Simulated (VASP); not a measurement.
SiPtPb3, 5 atoms in the cell. It takes space group Pm-3m (No. 221, cubic). The conventional cell has a = 4.881 Å, b = 4.881 Å, c = 4.881 Å, α = 90.00°, β = 90.00°, γ = 90.00°. Within 4.5 Å of Si (site symmetry m-3m) lie 12 Pb at 3.45 Å and 8 Pt at 4.23 Å. Within 3.2 Å of Pt (site symmetry m-3m) lie 6 Pb at 2.44 Å. Within 3.2 Å of Pb (site symmetry 4/mmm) lie 2 Pt at 2.44 Å. 

```yaml
Program: VASP 6.6.1
Task: relaxation of cell and atoms
Functional: PBE
Potentials_or_basis: VASP PAW PBE potentials, release 64 (Si, Pt, Pb_d)
Cutoff: 500 eV
k_mesh: 4 × 4 × 4
Occupations: gaussian, width 0.1 eV
Spin: no spin polarisation
Dipole_correction: no
Further_INCAR_settings: ALGO = Normal; EDIFF = 1e-07; IBRION = 2; EDIFFG = -0.04; NSW = 90; ISIF = 3
```

Potentials or basis: VASP PAW PBE potentials, release 64 (Si, Pt, Pb_d).

Run with:

```sh
$ cat potpaw_PBE.64/Si/POTCAR potpaw_PBE.64/Pt/POTCAR potpaw_PBE.64/Pb_d/POTCAR > POTCAR
$ mpirun -np 1 vasp_std > vasp.out
```

Hardware: 1 thread of Intel(R) Xeon(R) 6975P-C (Granite Rapids), with other jobs on the host.

Estimate the wall time of this run.

It took 60 s on 1 thread of Intel(R) Xeon(R) 6975P-C (Granite Rapids), with other jobs on the host, peak memory 0.23 GiB. Counts: scf iterations 46, k points 10, ion steps 3.
